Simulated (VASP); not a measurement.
# Mg (P1) in VASP: a series of runs, part 2 of 2

VASP 6.6.1. Earlier steps stand in the parts before.

### Step 3. Single point, PBE

Input file INCAR:

```
  ALGO = Normal
  EDIFF = 1E-7
  ENCUT = 520
  GGA = PE
  ISIF = 2
  ISMEAR = -1
  LASPH = T
  LCHARG = F
  LREAL = Auto
  LWAVE = F
  NBANDS = 60
  NELM = 80
  PREC = Accurate
  SIGMA = 0.11
```

Input file KPOINTS:

```
k-points
0
Gamma
  2 2 1
```

Input file POSCAR:

```
Mg
1.0
    8.7527400000      0.0000000000      0.0000000000
   -4.3763700000      7.5800950000      0.0000000000
    0.0000000000      0.0000000000      9.6407980000
Mg
36
Direct
   -0.0244809645      0.0431920708      0.0674425499
    0.1109338108      0.2594558511      0.2993424403
   -0.0099133765      0.0570177551      0.5788628701
    0.0778179412      0.2817906636      0.8170900376
   -0.0471323606      0.3447977895      0.0515102588
    0.1173922668      0.6152825261      0.3149531813
    0.0343169004      0.4470524446      0.5886338455
    0.1493090028      0.6512847135      0.8319539524
   -0.0426102037      0.6763239775      0.0381607415
    0.0495800918      0.9561489665      0.2941354025
   -0.0419002239      0.7199250141      0.5616340058
    0.0786430662      0.9394869062      0.8133351617
    0.2773502760      0.0159892455      0.0557422736
    0.3871125074      0.2360392581      0.3109078730
    0.3130238791      0.0360153798      0.5465315216
    0.4010022006      0.2656694936      0.7808689696
    0.3262907954      0.4002720283      0.0180171807
    0.4661654104      0.6109685960      0.2960335856
    0.3030961296      0.3986229724      0.5576924234
    0.4148585801      0.6150186772      0.8140508701
    0.3498106303      0.7463494851      0.0775039577
    0.4382799361      0.9562149287      0.3222036184
    0.3368819892      0.7144369563      0.5582317978
    0.4488583160      0.9744468902      0.8050267208
    0.6385247986      0.0722154538      0.0623703556
    0.7648796283      0.2779912389      0.2884823435
    0.6959713380      0.1040488279      0.5598810389
    0.7530321414      0.2999962402      0.8130758470
    0.6059643953      0.3559454070      0.0326943890
    0.7745500499      0.5987919676      0.2976931993
    0.6648265900      0.4194010761      0.5326115120
    0.7185933124      0.5875783879      0.8059395083
    0.6443285717      0.7144369563      0.0582109489
    0.7551175350      0.9660169167      0.3305535496
    0.6595658385      0.7401358426      0.5692474835
    0.7785238491      0.9850668098      0.8124949823
```

Potentials or basis: VASP PAW PBE potentials, release 64 (Mg).

Started as:

```bash
$ cat potpaw_PBE.64/Mg/POTCAR > POTCAR
$ mpirun -np 1 vasp_std > vasp.out
```

Wall time 9.8 min (1 thread of AMD EPYC 7R43 (Zen 3), shared host); peak memory 0.64 GiB.

The run converged. Its results:

```
Free energy            : -38.8102 eV
Pressure               : 18.4 GPa
Largest force          : 3.393 eV/Å
Band gap on the k mesh : zero (bands 36 and 37 overlap by 0.44 eV)
```

Forces on the atoms (eV/Å):
```
Mg  -0.535  0.022 -1.097
Mg  -1.897  2.241  0.190
Mg   0.231  0.635 -0.716
Mg   0.508  0.138 -0.499
Mg   0.673  1.572  0.396
Mg  -0.246 -0.127 -0.233
Mg  -1.661 -1.453 -0.508
Mg  -1.456 -0.425 -0.350
Mg  -0.181  0.212  0.755
Mg   1.945 -2.520  1.175
Mg   1.202  0.605  0.046
Mg   0.048 -0.260 -0.137
Mg   0.178  0.445  0.106
Mg   1.281  1.275 -0.522
Mg  -0.353  0.035  0.654
Mg   0.088 -0.128 -0.080
Mg  -0.696 -0.681  1.849
Mg  -0.843 -0.645  0.734
Mg   1.332 -0.532 -0.468
Mg   1.066  0.639 -0.788
Mg  -0.417 -0.926 -0.171
Mg   0.030 -0.548 -0.374
Mg  -0.118  1.956 -0.214
Mg  -0.006 -0.340 -0.137
Mg   0.332 -1.257 -0.155
Mg  -0.109  0.704  0.880
Mg  -0.681 -0.063  0.327
Mg   0.705  0.272 -0.889
Mg  -0.033  0.511  1.178
Mg  -0.229  0.343 -0.527
Mg  -0.532 -1.487  0.570
Mg   0.263  0.963 -0.179
Mg   0.717  0.714 -0.315
Mg   0.217 -0.648 -0.749
Mg  -0.286  0.034 -0.133
Mg  -0.538 -1.276  0.380
```

Stress tensor (GPa, compression positive):
```
19.08 -0.64 -0.23
-0.64 17.53 -0.72
-0.23 -0.72 18.64
```

Levels at points of the mesh, in eV from the Fermi level:
```csv
k point,band 36,band 37,band 38,band 39,band 40,band 41
"(0.00, 0.00, 0.00)",0.34,0.37,0.45,0.54,0.57,0.63
"(0.50, 0.00, 0.00)",-0.21,-0.09,-0.05,0.09,0.12,0.42
"(0.00, 0.50, 0.00)",-0.25,-0.09,-0.08,0.02,0.15,0.41
"(0.50, 0.50, 0.00)",-0.24,-0.09,-0.02,0.05,0.06,0.49
```

Caveat: the k points lie up to 0.65 Å⁻¹ apart; the atoms stand as in a frame of molecular dynamics; forces of over 1 eV/Å act on the atoms, so gaps and moduli don't describe the material at rest.

### Step 4. Single point, PBE

This run uses another cell than the first one, of 19.25 Å³/atom.

Input file INCAR:

```
SYSTEM = Mg
PREC = Accurate
ENCUT = 520
EDIFF = 1E-7
ISMEAR = -1
SIGMA = 0.11
LREAL = Auto
LASPH = .True.
NELM = 60
ALGO = Normal
ISIF = 2
LWAVE = .False.
LCHARG = .True.
GGA = PE
LELF = .True.
LVHAR = .True.
NBANDS = 60
```

Input file KPOINTS:

```
regular mesh
0
Gamma
  2 2 1
  0 0 0
```

Input file POSCAR:

```
Mg
1.0
    8.8638560000      0.0000000000      0.0000000000
   -4.4319280000      7.6763250000      0.0000000000
    0.0000000000      0.0000000000     10.1840270000
Mg
36
Direct
    0.0469436182      0.0720005992      0.0402591234
    0.1178576892      0.2558646227      0.2902682799
    0.0147282622      0.0513657251      0.5616245911
    0.0925365423      0.2615183698      0.8071168704
   -0.0257697081      0.3707372994      0.0613804343
    0.1262576316      0.5767082556      0.3380195280
   -0.0356903949      0.3598987797      0.5540440928
    0.1318428040      0.5985285928      0.8272562514
   -0.0180646438      0.6805339795      0.0483207674
    0.1598495992      0.9393166652      0.2634321374
   -0.0097183844      0.7096364471      0.5491049857
    0.1217747172      0.8930184691      0.8044656598
    0.3327449106      0.0126362550      0.0336605549
    0.4479187682      0.2929396554      0.3012855327
    0.3067340403      0.0305614992      0.5084923675
    0.3912119598      0.2370405109      0.7869676701
    0.3842145193      0.3703855686      0.0332776023
    0.4793025190      0.6155940505      0.2974560064
    0.3079897361      0.3916978502      0.5379797206
    0.4308044905      0.5667034681      0.8120363389
    0.2801031010      0.6431723514      0.0881478417
    0.4674512206      0.9234627247      0.2923597905
    0.2880008408      0.7102096381      0.5872529600
    0.4868425074      0.9283999831      0.8035328265
    0.6604217221     -0.0063441816      0.0511880025
    0.7381658021      0.2038605713      0.3118805557
    0.6744626556      0.0379608732      0.5624003157
    0.7826425187      0.2615183698      0.8184385214
    0.6588679265      0.3116725777      0.0969753910
    0.8010402409      0.5881199663      0.3217293120
    0.6337668228      0.3432632151      0.5730837124
    0.7358361144      0.5522303967      0.8232990741
    0.7146140751      0.7195370180      0.0727806397
    0.8068945654      0.9480969084      0.3182336418
    0.6133100350      0.7059888684      0.5878028407
    0.8543978126      0.9353173556      0.8099546476
```

Started as:

```bash
$ cat potpaw_PBE.64/Mg/POTCAR > POTCAR
$ mpirun -np 1 vasp_std > vasp.out
```

It took 11 min on 1 thread of AMD EPYC 7R43 (Zen 3), shared host; peak memory 0.67 GiB.

It converged, with:

| Property | Result |
| --- | --- |
| Free energy | -43.2381 eV |
| Pressure | 11.9 GPa |
| Largest force | 2.477 eV/Å |
| Band gap on the k mesh | zero (bands 36 and 37 overlap by 0.38 eV) |

Forces in eV/Å, atoms in the order of the input:
```
Mg  -0.324 -0.456  0.487
Mg  -0.070  0.419 -0.012
Mg  -0.234 -0.257 -0.169
Mg   0.387  0.781 -0.212
Mg   0.840 -1.135  0.114
Mg  -0.249  0.292 -0.300
Mg   0.207  0.348  0.203
Mg  -0.403 -0.527  0.098
Mg   0.529  0.401  0.156
Mg  -1.101 -0.738  0.460
Mg  -0.952 -0.161  0.505
Mg   0.381  0.173 -0.626
Mg   0.685 -0.117 -0.370
Mg   0.326 -0.557  0.374
Mg   0.676  0.346  0.648
Mg   0.823 -0.479 -0.320
Mg  -0.497  0.339  0.600
Mg  -0.109 -0.123  0.316
Mg   0.248 -0.121  0.060
Mg  -0.310  0.823  0.235
Mg   1.058  1.090 -0.435
Mg  -0.970 -1.104  0.179
Mg   0.898  0.148 -0.265
Mg  -0.330 -0.239 -0.011
Mg   0.196  0.348 -0.075
Mg   0.707  2.257  0.737
Mg  -0.433 -0.183  0.048
Mg  -0.440 -0.305 -0.037
Mg  -0.761  0.659 -1.111
Mg  -0.183 -0.094 -0.269
Mg  -0.134  0.526 -0.320
Mg   0.393  0.282 -0.081
Mg  -0.836 -0.423 -0.005
Mg   0.772 -1.111 -0.037
Mg   1.300  0.088 -0.592
Mg  -2.090 -1.188  0.026
```

Stress tensor (GPa, compression positive):
```
12.03  0.56  0.24
 0.56 11.14 -0.12
 0.24 -0.12 12.60
```

Levels at points of the mesh, in eV from the Fermi level:
```csv
k point,band 33,band 34,band 35,band 36,band 37,band 38,band 39,band 40,band 41,band 42
"(0.00, 0.00, 0.00)",0.05,0.16,0.20,0.26,0.33,0.38,0.47,0.52,0.55,0.58
"(0.50, 0.00, 0.00)",-0.53,-0.48,-0.27,-0.23,-0.02,0.01,0.11,0.18,0.22,0.39
"(0.00, 0.50, 0.00)",-0.56,-0.46,-0.29,-0.24,-0.09,-0.04,0.15,0.16,0.31,0.41
"(0.50, 0.50, 0.00)",-0.59,-0.39,-0.32,-0.27,-0.12,0.00,0.09,0.17,0.30,0.34
```

Caveat: the k points lie up to 0.62 Å⁻¹ apart; the atoms stand as in a frame of molecular dynamics; forces of over 1 eV/Å act on the atoms, so gaps and moduli don't describe the material at rest.

### Step 5. Summary

| cell | gap on the mesh (eV) | pressure (GPa) | largest force (eV/Å) |
| --- | --- | --- | --- |
| a = 8.730, b = 8.730, c = 9.710 Å, angles 90.0, 90.0, 120.0°, 36 atoms, atomic positions A | none | 18.0 | 2.57 |
| a = 8.753, b = 8.753, c = 9.641 Å, angles 90.0, 90.0, 120.0°, 36 atoms, atomic positions B | none | 18.4 | 3.39 |
| a = 8.864, b = 8.864, c = 10.184 Å, angles 90.0, 90.0, 120.0°, 36 atoms, atomic positions C | none | 11.9 | 2.48 |

Alike in all rows: task single point; level PBE; potentials or basis VASP PAW PBE potentials, release 64 (Mg); no spin polarisation; k mesh 2 × 2 × 1; cutoff (eV) 520; smearing fermi-dirac 0.11 eV.

Caveats: all runs use coarse meshes; the atoms stand as in a frame of molecular dynamics; forces of over 1 eV/Å act on the atoms, so gaps and moduli don't describe the material at rest.

Total energies depend on the potentials used, so only differences within one code and one set of settings carry meaning.
